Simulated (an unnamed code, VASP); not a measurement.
## One calculation of Sn3PbO4, two programs

```
CELL_PARAMETERS angstrom
3.90688 0.00000 0.00000
0.00000 3.90688 0.00000
0.00000 0.00000 10.40215
ATOMIC_POSITIONS crystal
Sn 0.50000 0.50000 0.10016
Sn 0.50000 0.50000 0.61879
Sn 0.00000 0.00000 0.87940
Pb 0.00000 0.00000 0.38911
O 0.00000 0.50000 0.99352
O 0.00000 0.50000 0.51275
O 0.50000 0.00000 0.99352
O 0.50000 0.00000 0.51275
```

Alike in both runs: functional PBE; k mesh 8 × 8 × 4; occupations gaussian, width 0.02 eV; no spin polarisation.

The unnamed code relaxed the structure, and its values are those at the end. VASP's run is a single point on that final structure, the one shown.

```csv
,VASP,unnamed code
version,VASP 6.6.1,unnamed code
potentials or method,"VASP PAW PBE potentials, release 64 (Sn_d, Pb_d, O)","scalar-relativistic, plane waves, PAW"
plane-wave cutoff (eV),520,420
valence electrons in the cell,80,80
```

|  | VASP | unnamed code | unnamed code less VASP |
| --- | --- | --- | --- |
| gap on the k mesh at the Fermi level (eV) | 0.82 | 0.82 | -0.004 |
| least direct gap on the mesh (eV) | 1.66 | 1.70 | +0.034 |
| pressure (GPa) | 0.1 | 0.0 | -0.13 |
| rms of the force components (eV/Å) | 0.027 | 0.001 | -0.0265 |

The functional is the same, so the differences come from potentials, cutoffs and numerics.

Spin-orbit coupling is off throughout.

Cost of the runs:

- unnamed code: 10 min of wall time on 1 thread of an Intel Xeon at 2.5 GHz (Skylake/Cascade Lake), started by `dft run input.yaml --threads 1 --pin off --max-ram 2560MiB --backend cpu --events-out ev --progress --plain --runs-dir out`.

Each time is that of a single run on a host shared with other jobs, which can slow it. The unnamed code's time covers its whole relaxation, of 9 steps. The unnamed code was a development build.
